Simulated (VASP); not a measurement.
# Ca2PdS3 (R-3m) in VASP: single point with r2SCAN+rVV10

Aim: the single point of Ca2PdS3 with r2SCAN+rVV10.

Program: VASP 6.6.1. These are calculated values, not measurements. Logs are shortened: lines on timing, memory, paths and dates and some standing lists are left out, and cuts for length are marked.

## 1. The cell of the first run

It takes space group R-3m (No. 166, trigonal). The conventional cell has a = 6.632 Å, b = 6.632 Å, c = 10.168 Å, α = 90.00°, β = 90.00°, γ = 120.00°. Ca (site symmetry 3m) has 3 S at 2.61 Å and 1 Ca at 3.22 Å and 1 Pd at 3.47 Å within 3.5 Å. Within 3.5 Å of Pd (site symmetry -3m) lie 6 S at 2.56 Å and 2 Ca at 3.47 Å. S (site symmetry 2/m) has 2 Pd at 2.56 Å and 2 Ca at 2.61 Å and 4 S at 3.32 Å within 3.4 Å.

## 2. Single point, r2SCAN+rVV10

Contents of POSCAR:

```
Ca2PdS3
1.0
    3.3160598498      1.9145280481      3.3892056430
   -3.3160598498      1.9145280481      3.3892056430
    0.0000000000     -3.8290560926      3.3892056450
Ca Pd S
2 1 3
Direct
    0.1585237962      0.1585237962      0.1585237962
    0.8414762038      0.8414762038      0.8414762038
    0.5000000000      0.5000000000      0.5000000000
    0.5000000000      0.5000000000      0.0000000000
    0.5000000000      0.0000000000      0.5000000000
    0.0000000000      0.5000000000      0.5000000000
```

Contents of INCAR.step1:

```
SYSTEM = Ca2PdS3
ALGO = Normal ; EDIFF = 1E-4
ENCUT = 520 ; GGA = PE
ISMEAR = -1 ; LASPH = .TRUE.
LCHARG = .FALSE. ; LREAL = .FALSE.
LWAVE = .TRUE. ; NBANDS = 33
NELM = 80 ; PREC = Accurate
SIGMA = 0.03
```

Contents of INCAR.step2:

```
SYSTEM = Ca2PdS3
ALGO = Normal ; BPARAM = 11.95
CPARAM = 0.0093 ; EDIFF = 1E-7
ENCUT = 520 ; ISIF = 2
ISMEAR = -1 ; ISTART = 1
IVDW_NL = 2 ; LASPH = .TRUE.
LCHARG = .TRUE. ; LELF = .TRUE.
LMIXTAU = .TRUE. ; LREAL = .FALSE.
LUSE_VDW = .TRUE. ; LVHAR = .TRUE.
LWAVE = .FALSE. ; METAGGA = R2SCAN
NBANDS = 33 ; NELM = 80
PREC = Accurate ; SIGMA = 0.03
```

Contents of KPOINTS:

```
k-points
0
G
  6 6 6
  0 0 0
```

Potentials or basis: VASP PAW PBE potentials, release 64 (Ca_sv, Pd, S).

On the command line:

```console
> cat potpaw_PBE.64/Ca_sv/POTCAR potpaw_PBE.64/Pd/POTCAR potpaw_PBE.64/S/POTCAR > POTCAR
> cp INCAR.step1 INCAR
> mpirun -np 1 vasp_std > vasp.out
> cp INCAR.step2 INCAR
> mpirun -np 1 vasp_std > vasp.out
```

OUTCAR:

```text
SYSTEM = Ca2PdS3
   BPARAM = 11.95
   EDIFF = 1E-7
   ENCUT = 520
   ISIF = 2
   ISMEAR = -1
   ISTART = 1
   IVDW_NL = 2
   LASPH = .TRUE.
   LREAL = .FALSE.
   METAGGA = R2SCAN
   NELM = 80
   PREC = Accurate

 ion  position               nearest neighbor table
   1  0.159  0.159  0.159-   4 2.61   5 2.61   6 2.61
   2  0.841  0.841  0.841-   4 2.61   5 2.61   6 2.61
   3  0.500  0.500  0.500-   4 2.56   4 2.56   6 2.56   5 2.56   5 2.56   6 2.56
   4  0.500  0.500  0.000-   3 2.56   3 2.56   1 2.61   2 2.61
   5  0.500  0.000  0.500-   3 2.56   3 2.56   1 2.61   2 2.61
   6  0.000  0.500  0.500-   3 2.56   3 2.56   1 2.61   2 2.61

  LATTYP: Found a trigonal (rhomboedric) cell.
 ALAT       =     5.1135492043
 COS(alpha) =     0.1589344633

  Lattice vectors:

 A1 = (   3.3160598498,   1.9145280481,   3.3892056430)
 A2 = (  -3.3160598498,   1.9145280481,   3.3892056430)
 A3 = (   0.0000000000,  -3.8290560926,   3.3892056450)

Analysis of symmetry for initial positions (statically):
=====================================================================
 Subroutine PRICEL returns:
 Original cell was already a primitive cell.

 Routine SETGRP: Setting up the symmetry group for a
 trigonal (rhombohedral) supercell.

 Subroutine GETGRP returns: Found 12 space group operations
 (whereof 12 operations were pure point group operations)
 out of a pool of 12 trial point group operations.

The static configuration has the point symmetry D_3d.

Analysis of symmetry for dynamics (positions and initial velocities):
=====================================================================
 Subroutine PRICEL returns:
 Original cell was already a primitive cell.

 Routine SETGRP: Setting up the symmetry group for a
 trigonal (rhombohedral) supercell.

 Subroutine GETGRP returns: Found 12 space group operations
 (whereof 12 operations were pure point group operations)
 out of a pool of 12 trial point group operations.

The dynamic configuration has the point symmetry D_3d.

 Subroutine INISYM returns: Found 12 space group operations
 (whereof 12 operations are pure point group operations),
 and found     1 'primitive' translations

----------------------------------------------------------------------------------------

                                     Primitive cell

  volume of cell :     129.1021

  direct lattice vectors                    reciprocal lattice vectors
     3.316059850  1.914528048  3.389205643     0.150781356  0.087053656  0.098351463
    -3.316059850  1.914528048  3.389205643    -0.150781356  0.087053656  0.098351463
     0.000000000 -3.829056093  3.389205645     0.000000000 -0.174107313  0.098351463

  length of vectors
     5.113549204  5.113549204  5.113549204     0.199965914  0.199965914  0.199965914

  position of ions in fractional coordinates (direct lattice)
     0.158523796  0.158523796  0.158523796
     0.841476204  0.841476204  0.841476204
     0.500000000  0.500000000  0.500000000
     0.500000000  0.500000000  1.000000000
     0.500000000  0.000000000  0.500000000
     0.000000000  0.500000000  0.500000000

  ion indices of the primitive-cell ions
   primitive index   ion index
                 1           1
                 2           2
                 3           3
                 4           4
                 5           5
                 6           6

----------------------------------------------------------------------------------------

 KPOINTS: k-points

Automatic generation of k-mesh.
 Grid dimensions read from file:
 generate k-points for:    6    6    6

 Generating k-lattice:

  Cartesian coordinates                     Fractional coordinates (reciprocal lattice)
     0.025130226  0.014508943  0.016391910     0.166666667 -0.000000000 -0.000000000
    -0.025130226  0.014508943  0.016391910    -0.000000000  0.166666667 -0.000000000
     0.000000000 -0.029017885  0.016391911     0.000000000  0.000000000  0.166666667

  Length of vectors
     0.033327652  0.033327652  0.033327652

  Shift w.r.t. Gamma in fractional coordinates (k-lattice)
     0.000000000  0.000000000  0.000000000

 Subroutine IBZKPT returns following result:
 ===========================================

 Found     32 irreducible k-points:

 Following reciprocal coordinates:
            Coordinates               Weight
  0.000000  0.000000  0.000000      1.000000
  0.166667  0.000000  0.000000      6.000000
  0.333333 -0.000000 -0.000000      6.000000
  0.500000  0.000000 -0.000000      3.000000
  0.166667  0.166667  0.000000      6.000000
  0.333333  0.166667  0.000000     12.000000
[... 16 lines left out ...]
  0.500000  0.500000  0.166667      6.000000
 -0.333333  0.500000  0.166667     12.000000
 [... further k-points ...]
   k-points           NKPTS =     32   k-points in BZ     NKDIM =     32   number of bands    NBANDS=     33
   number of dos      NEDOS =    301   number of ions     NIONS =      6
   total plane-waves  NPLWV =  64000
   dimension x,y,z NGX =    40 NGY =   40 NGZ =   40
   dimension x,y,z NGXF=    80 NGYF=   80 NGZF=   80
   ions per type =               2   1   3
   NGX,Y,Z   is equivalent  to a cutoff of  13.00, 13.00, 13.00 a.u.
   NGXF,Y,Z  is equivalent  to a cutoff of  26.01, 26.01, 26.01 a.u.
 SYSTEM =  Ca2PdS3
   PREC   = accura    normal or accurate (medium, high low for compatibility)
   ISTART =      1    job   : 0-new  1-cont  2-samecut
   ICHARG =      0    charge: 1-file 2-atom 10-const
   ISPIN  =      1    spin polarized calculation?
   LNONCOLLINEAR =      F non collinear calculations
   LSORBIT =      F    spin-orbit coupling
   LASPH  =      T    aspherical Exc in radial PAW
   ENCUT  =  520.0 eV  38.22 Ry    6.18 a.u.   9.51  9.51  9.51*2*pi/ulx,y,z
   NELM   =     80;   NELMIN=  2; NELMDL=  0     # of ELM steps
   EDIFF  = 0.1E-06   stopping-criterion for ELM
   LREAL  =      F    real-space projection
   EDIFFG = 0.1E-05   stopping-criterion for IOM
   NSW    =      0    number of steps for IOM
   IBRION =     -1    ionic relax: 0-MD 1-quasi-New 2-CG
   NFREE  =      0    steps in history (QN), initial steepest desc. (CG)
   ISIF   =      2    stress and relaxation
   ISYM   =      2    0-nonsym 1-usesym 2-fastsym
   POTIM  = 0.5000    time-step for ionic-motion
   TEBEG  =    0.0;   TEEND  =   0.0 temperature during run
   PSTRESS=    0.0 pullay stress
   NELECT =      48.0000    total number of electrons
   NUPDOWN=      -1.0000    fix difference up-down
   EMIN   =  10.00;   EMAX   =-10.00  energy-range for DOS
   EFERMI =   0.00;   METHOD = LEGACY
   ISMEAR =    -1;   SIGMA  =   0.03  broadening in eV -4-tet -1-fermi 0-gaus
   EFERMI_NEDOS =   21; number of points for ismear=-14 and -15
   IALGO  =     38    algorithm
   IMIX   =      4    mixing-type and parameters
     AMIX     =   0.40;   BMIX     =  1.00
     AMIX_MAG =   1.60;   BMIX_MAG =  1.00
  volume/ion in A,a.u.               =      21.52       145.20
  Fermi-wavevector in a.u.,A,eV,Ry     =   1.177183  2.224554 18.854422  1.385761
  Thomas-Fermi vector in A             =   2.313534
   LORBIT       =      0    0 simple, 1 ext, 2 COOP (PROOUT), +10 PAW based schemes
   METAGGA = R2SCAN    functional components
   LHFCALC =     F    Hartree Fock is set to
   AEXX    =    0.0000 exact exchange contribution
   IVDW_NL    =     2    kernel type
   BPARAM     =11.9500
   IVDW    =     0    specifies the selected vdW correction
   LEPSILON=     F    determine dielectric tensor
   LRPA    =     F    only Hartree local field effects (RPA)
 non-spin polarized calculation
  energy-cutoff  :      520.00
  volume of cell :      129.10
 maximum number of plane-waves:      3517
 NGX is ok and might be reduce to    40

 number of electron      47.9999999 magnetization

 Free energy of the ion-electron system (eV)
  ---------------------------------------------------
  ext. energy  EPLUGINS =         0.00000000
  ---------------------------------------------------
  free energy    TOTEN  =       -66.65073793 eV

  energy without entropy =      -66.64636833  energy(sigma->0) =      -66.64855313

 E-fermi :   4.9165     XC(G=0): -10.2830

 val. band max:        4.8986211200   @ k =   0.1667   0.1667   0.1667
 cond. band min:       4.9382885518   @ k =   0.1667   0.1667   0.0000
 fundamental gap:      0.0396674318
 Fermi energy:         4.9164980918

 k-point     1 :       0.0000    0.0000    0.0000
  band No.  band energies     occupation
      1     -37.8783      2.00000
      2     -37.8423      2.00000
      3     -18.2634      2.00000
      4     -18.0410      2.00000
      5     -18.0410      2.00000
      6     -18.0275      2.00000
[... 25 lines left out ...]
     32       9.7744      0.00000
     33       9.9708      0.00000

 k-point     2 :       0.1667    0.0000    0.0000
  band No.  band energies     occupation
      1     -37.8775      2.00000
      2     -37.8430      2.00000
      3     -18.2623      2.00000
      4     -18.0466      2.00000
      5     -18.0394      2.00000
      6     -18.0279      2.00000
[... 25 lines left out ...]
     32       9.5129      0.00000
     33       9.9749      0.00000

 k-point     3 :       0.3333   -0.0000   -0.0000
  band No.  band energies     occupation
      1     -37.8759      2.00000
      2     -37.8446      2.00000
      3     -18.2599      2.00000
      4     -18.0589      2.00000
      5     -18.0359      2.00000
      6     -18.0278      2.00000
[... 25 lines left out ...]
     32       9.7202      0.00000
     33       9.8661      0.00000

 k-point     4 :       0.5000    0.0000   -0.0000
  band No.  band energies     occupation
      1     -37.8750      2.00000
      2     -37.8454      2.00000
      3     -18.2584      2.00000
      4     -18.0653      2.00000
      5     -18.0340      2.00000
      6     -18.0274      2.00000
[... 673 lines left out ...]
     32       9.5615      0.00000
     33       9.8620      0.00000

 k-point    23 :       0.5000    0.5000    0.1667
  band No.  band energies     occupation
      1     -37.8713      2.00000
      2     -37.8488      2.00000
      3     -18.2761      2.00000
      4     -18.0769      2.00000
      5     -18.0394      2.00000
      6     -18.0303      2.00000
[... 25 lines left out ...]
     32       9.2710      0.00000
     33       9.8424      0.00000

 k-point    24 :      -0.3333    0.5000    0.1667
  band No.  band energies     occupation
      1     -37.8720      2.00000
      2     -37.8481      2.00000
      3     -18.2746      2.00000
      4     -18.0741      2.00000
      5     -18.0411      2.00000
      6     -18.0273      2.00000
[... 25 lines left out ...]
     32       9.1375      0.00000
     33       9.9588      0.00000

 [... further k-points ...]

------------------------ aborting loop because EDIFF is reached ----------------------------------------

  FORCE on cell =-STRESS in cart. coord.  units (eV):
  Direction    XX          YY          ZZ          XY          YZ          ZX
  --------------------------------------------------------------------------------------
  -------------------------------------------------------------------------------------
  Total        0.1994829      0.1994829      0.3508522     -0.0000000      0.0000000     -0.0000000
  in kB        2.4756146      2.4756146      4.3541315     -0.0000000      0.0000000     -0.0000000
  external PRESSURE =       3.1017869 kB  Pullay stress =       0.0000000 kB

 VOLUME and BASIS-vectors are now :
 -----------------------------------------------------------------------------
  energy-cutoff  :      520.00
  volume of cell :      129.10
      direct lattice vectors                 reciprocal lattice vectors
     3.316059850  1.914528048  3.389205643     0.150781356  0.087053656  0.098351463
    -3.316059850  1.914528048  3.389205643    -0.150781356  0.087053656  0.098351463
     0.000000000 -3.829056093  3.389205645     0.000000000 -0.174107313  0.098351463

 POSITION                                       TOTAL-FORCE (eV/Angst)
 -----------------------------------------------------------------------------------
      0.00000      0.00000      1.61181        -0.000000     -0.000000     -0.093387
      0.00000      0.00000      8.55581        -0.000000      0.000000      0.093387
      0.00000      0.00000      5.08381         0.000000     -0.000000     -0.000000
      0.00000      1.91453      3.38921        -0.000000     -0.000000      0.000000
      1.65803     -0.95726      3.38921        -0.000000     -0.000000      0.000000
     -1.65803     -0.95726      3.38921        -0.000000     -0.000000      0.000000
 -----------------------------------------------------------------------------------
    total drift:                                0.000000      0.000000     -0.000000

  FREE ENERGIE OF THE ION-ELECTRON SYSTEM (eV)
  ---------------------------------------------------
  free  energy   TOTEN  =       -66.6507379264 eV

  energy  without entropy=      -66.6463683252  energy(sigma->0) =      -66.64855313
```

Wall time 9.1 min (1 thread of Intel Xeon Platinum 8275CL at 3.00GHz (Skylake/Cascade Lake), shared host); peak memory 0.57 GiB.

Results:

| Item | Value |
| --- | --- |
| Free energy | -66.6507 eV |
| Pressure | 0.3 GPa |
| Largest force | 0.093 eV/Å |
| Band gap on the k mesh | zero (bands 24 and 25 overlap by 2.08 eV) |

Forces on the atoms (eV/Å):
```
Ca   0.000  0.000 -0.093
Ca   0.000  0.000  0.093
Pd   0.000  0.000  0.000
S    0.000  0.000  0.000
S    0.000  0.000  0.000
S    0.000  0.000  0.000
```

Caveat: the PAW data sets were made with another functional, which shifts forces and pressure a little.

The gap in the log of VASP goes by the Fermi energy; the results here count the filled bands.